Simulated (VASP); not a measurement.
Write the native input for VASP 6.6.1 that does the following.

* Task: single point
* Functional: PBE
* Potentials or basis: VASP PAW PBE potentials, release 64 (Fe)
* Cutoff: 600 eV
* k mesh: 4 × 8 × 8
* Occupations: fermi-dirac, width 0.1 eV
* Spin: collinear spin, ferromagnetic start
* Starting moments: [2.2, 2.2] μB
* Dipole correction: no
* Further INCAR settings: ALGO = Normal; EDIFF = 1e-06; NBANDS = 19

The structure of Fe lies in POSCAR:

```
Fe
1.0
   -2.8330000000      2.8330000000      2.8330000000
    0.0000000000      0.0000000000      2.8330000000
    0.0000000000      2.8330000000      0.0000000000
Fe
2
Direct
    0.0000000000      0.0000000000      0.0000000000
    0.5000000000      0.0000000000      0.0000000000
```

These files were run (other wordings do the same):

INCAR

```
SYSTEM = Fe
ALGO     = Normal         ! electronic algorithm
EDIFF    = 1E-6           ! SCF threshold, eV
ENCUT    = 600            ! plane-wave cutoff, eV
GGA      = PE             ! functional
GGA_COMPAT= .FALSE.      
ISIF     = 2              ! what is computed and relaxed
ISMEAR   = -1             ! smearing method
ISPIN    = 2              ! spin polarisation
LASPH    = .TRUE.         ! aspherical terms in the spheres
LCHARG   = .FALSE.        ! write CHGCAR
LMAXMIX  = 4              ! l up to which the mixer works
LORBIT   = 11             ! projections on sites
LREAL    = .FALSE.        ! projectors in reciprocal space
LWAVE    = .FALSE.        ! write WAVECAR
MAGMOM   = 2.2 2.2        ! initial moments
NBANDS   = 19             ! bands
NELM     = 200            ! most SCF steps
PREC     = Accurate       ! precision mode
SIGMA    = 0.1            ! smearing width, eV
```

KPOINTS

```
k-points
0
G
  4 8 8
  0 0 0
```

Potentials or basis: VASP PAW PBE potentials, release 64 (Fe).

Command:

```sh
$ cat potpaw_PBE.64/Fe/POTCAR > POTCAR
$ mpirun -np 1 vasp_std > vasp.out
```

It gave:

```json
{
  "Pressure": "-0.3 GPa",
  "Net moment": "4.33 μB per cell",
  "Site moments": "Fe +2.16 μB",
  "Valence electrons inside the program's atomic spheres": "Fe 7.27"
}
```

Caveat: the k points lie up to 0.39 Å⁻¹ apart.

It took 16 s on 1 thread of Intel(R) Xeon(R) Platinum 8375C CPU @ 2.90GHz (Ice Lake), with other jobs on the host, peak memory 0.17 GiB.
